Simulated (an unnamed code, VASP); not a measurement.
# ZrC in VASP and in the unnamed code

Contents of POSCAR:

```
ZrC
1.0
    0.0000000000      2.3650000000      2.3650000000
    2.3650000000      0.0000000000      2.3650000000
    2.3650000000      2.3650000000      0.0000000000
Zr C
1 1
Direct
    0.5250000000      0.5250000000      0.4750000000
   -0.0250000000     -0.0250000000      0.0250000000
```

INCAR.step1

```
  ALGO = Normal
  EDIFF = 1E-4
  ENCUT = 520
  GGA = PE
  ISMEAR = -1
  LASPH = True
  LCHARG = False
  LREAL = False
  LWAVE = True
  NBANDS = 15
  NELM = 60
  PREC = Accurate
  SIGMA = 0.05
```

Contents of INCAR.step2:

```
  ALGO = Normal
  EDIFF = 1E-8
  ENCUT = 520
  ISIF = 2
  ISMEAR = -1
  ISTART = 1
  LASPH = True
  LCHARG = False
  LEFG = True
  LMIXTAU = True
  LREAL = False
  LWAVE = False
  METAGGA = R2SCAN
  NBANDS = 15
  NELM = 60
  PREC = Accurate
  SIGMA = 0.05
```

The input KPOINTS:

```
k-points
0
Gamma
  11 11 11
```

Input for the unnamed code:

```yaml
crystal:
  lattice:
    - [0.0, 2.365, 2.365]
    - [2.365, 0.0, 2.365]
    - [2.365, 2.365, 0.0]
  atoms:
    - { symbol: Zr, position: [0.525, 0.525, 0.475] }
    - { symbol: C, position: [-0.025, -0.025, 0.025] }
kpoints:
  mp_grid: { grid: [11, 11, 11] }
scf:
  occupations: { method: fermi_dirac, width: 0.05 }
hamiltonian:
  xc: r2scan
  pseudopotentials: { kind: paw }
output:
  forces: true
  stress: true
  eigenvalues: true
  efg: { contact_densities: true }
  populations: true
```

Change from the starting cell: shortest bond scaled by 1.1, PAW files.

Alike in both runs: task electric field gradients; functional r2SCAN; k mesh 11 × 11 × 11; occupations fermi-dirac, width 0.05 eV; no spin polarisation.

```csv
,VASP,unnamed code
version,VASP 6.6.1,unnamed code
potentials or method,"VASP PAW PBE potentials, release 64 (Zr_sv, C)","PAW with the unnamed code's default frozen-core files, scalar-relativistic"
plane-wave cutoff (eV),520,500
valence electrons in the cell,16,16
```

The unnamed code gave:

```
pressure (GPa)                                                : 1.7
traceless stress, the component that is largest in VASP (GPa) : 9.74
rms of the force components (eV/Å)                            : 1.024
size of Vzz on the site where it differs most (V/Å²)          : 34.8
```

Problem. Estimate VASP's values.

Solution. Pressure (GPa): 1.9; traceless stress, the component that is largest in VASP (GPa): 9.86; rms of the force components (eV/Å): 1.033; size of Vzz on the site where it differs most (V/Å²): 33.3.

VASP's potentials were made for PBE, not for r2SCAN. Atom by atom the forces differ by 0.009 eV/Å (rms over components). The functional is the same, so the differences come from potentials, cutoffs and numerics.

Time and hardware:

- unnamed code: 4 s of wall time on 1 thread of an AMD EPYC 9R45 (Zen 5), started by `dft run input.yaml --threads 1 --pin off --max-ram 2048MiB --backend cpu --events-out ev --progress --plain --runs-dir out`.

Each run was timed once on a host shared with other jobs, which can slow it. A run may also have computed things that aren't shown. The unnamed code was a development build.
